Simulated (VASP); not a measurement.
**K: single point with PBEsol+D4**

K:

```
K
1.0
     4.85580    0.00000    0.00000
    -2.42790    4.20525    0.00000
     0.00000    0.00000    7.98354
K
2
Direct
  0.33333 0.66667 0.25000
  0.66667 0.33333 0.75000
```

This isn't the form of K at room conditions, which is bcc.

- Program: VASP 6.6.1
- Task: single point
- Functional: PBEsol
- Dispersion: D4
- Potentials or basis: VASP PAW PBE potentials, release 64 (K_sv)
- Cutoff: 500 eV
- k mesh: 7 × 7 × 4
- Occupations: fermi-dirac, width 0.15 eV
- Spin: no spin polarisation
- Dipole correction: no
- Further INCAR settings: ALGO = Normal; EDIFF = 1e-06; NBANDS = 16

```json
{
  "Pressure": "-0.4 GPa",
  "Band gap on the k mesh": "zero (bands 9 and 10 overlap by 2.13 eV)",
  "Dispersion energy per atom": "-0.035 eV"
}
```

Levels at points of the mesh, in eV from the Fermi level:
| k point | band 7 | band 8 | band 9 | band 10 | band 11 | band 12 |
| --- | --- | --- | --- | --- | --- | --- |
| (0.00, 0.00, 0.00) | -15.57 | -15.57 | -2.01 | 0.30 | 0.50 | 4.00 |
| (0.00, 0.00, 0.50) | -15.58 | -15.58 | -1.36 | -1.36 | 2.64 | 2.64 |

It took 68 s on 1 thread of Intel Xeon 8481C, on a shared host, peak memory 0.26 GiB.

Caveat: the PAW data sets were made with another functional, which shifts forces and pressure a little.
